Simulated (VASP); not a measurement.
# Al2H: relaxation of cell and atoms with PBE

The system is Al2H.

```
Al H
1.0
     1.45000    0.83716    5.10000
    -1.45000    0.83716    5.10000
     0.00000   -1.67432    5.10000
Al H
2 1
Direct
  0.50000 0.50000 0.50000
  0.00000 0.00000 0.00000
  0.87500 0.87500 0.87500
```

```json
{"Program": "VASP 6.6.1", "Task": "relaxation of cell and atoms", "Functional": "PBE", "Potentials or basis": "VASP PAW PBE potentials, release 64 (Al, H)", "Cutoff": "500 eV", "k mesh": "8 × 8 × 8", "Occupations": "gaussian, width 0.2 eV", "Spin": "no spin polarisation", "Dipole correction": "no", "Further INCAR settings": "ALGO = Normal; EDIFF = 1e-07; IBRION = 2; EDIFFG = -0.08; NSW = 36; ISIF = 3"}
```

```yaml
Relaxed_volume: 12.56 Å³/atom
Relaxed_cell: a = 5.714 Å, b = 5.714 Å, c = 5.714 Å, α = 28.56°, β = 28.56°, γ = 28.56°
Space_group_after_relaxing_to_0.1_Å: R3m (No. 160)
Energy_gained_by_relaxing: 62.2 meV/atom
Ionic_steps: 9
Pressure_after_relaxing: 0.2 GPa
Largest_force_after_relaxing: 0.076 eV/Å
Band_gap_on_the_k_mesh: zero (an odd number of electrons rules out a gap without spin polarisation)
```

Forces on the atoms (eV/Å):
```
Al   0.000  0.000 -0.044
Al   0.000  0.000 -0.032
H    0.000  0.000  0.076
```

Stress tensor (GPa, compression positive):
```
 0.68  0.00  0.00
 0.00  0.68  0.00
 0.00  0.00 -0.85
```

The path:
```csv
step,energy change (eV),largest force (eV/Å),pressure (GPa),volume (Å³)
1,0.0000,0.9748,1.62,37.14
2,-0.0699,0.6732,-0.22,37.82
3,-0.1080,0.1904,-2.13,38.92
4,-0.1271,0.1191,-0.45,37.90
5,-0.1303,0.1554,0.62,37.33
6,-0.1501,0.1278,0.75,37.21
7,-0.1801,0.1279,1.99,36.73
8,-0.1833,0.0452,-1.00,38.39
9,-0.1866,0.0758,0.17,37.69
```

Final structure:
```
Al H
1.0
     1.40944    0.81374    5.47688
    -1.40944    0.81374    5.47688
     0.00000   -1.62748    5.47688
Al H
2 1
Direct
  0.48454 0.48454 0.48454
  0.00636 0.00636 0.00636
  0.88411 0.88411 0.88411
```

Levels at points of the mesh, in eV from the Fermi level:
```csv
k point,band 1,band 2,band 3,band 4,band 5,band 6
"(0.00, 0.00, 0.00)",-11.80,-7.46,-5.94,6.23,7.52,10.76
"(0.50, 0.00, 0.00)",-7.03,-4.70,-2.83,-1.47,1.07,1.72
"(0.50, 0.50, 0.00)",-6.89,-4.39,-3.72,-2.05,2.14,3.10
"(0.50, 0.50, 0.50)",-11.14,-9.78,-1.58,-0.06,10.24,11.33
```

Wall time 7 min on 1 thread of Intel Xeon 8481C, on a shared host, peak memory 0.25 GiB.

Caveat: the relaxation stopped at a loose force limit of 0.08 eV/Å, so its end isn't a converged minimum.
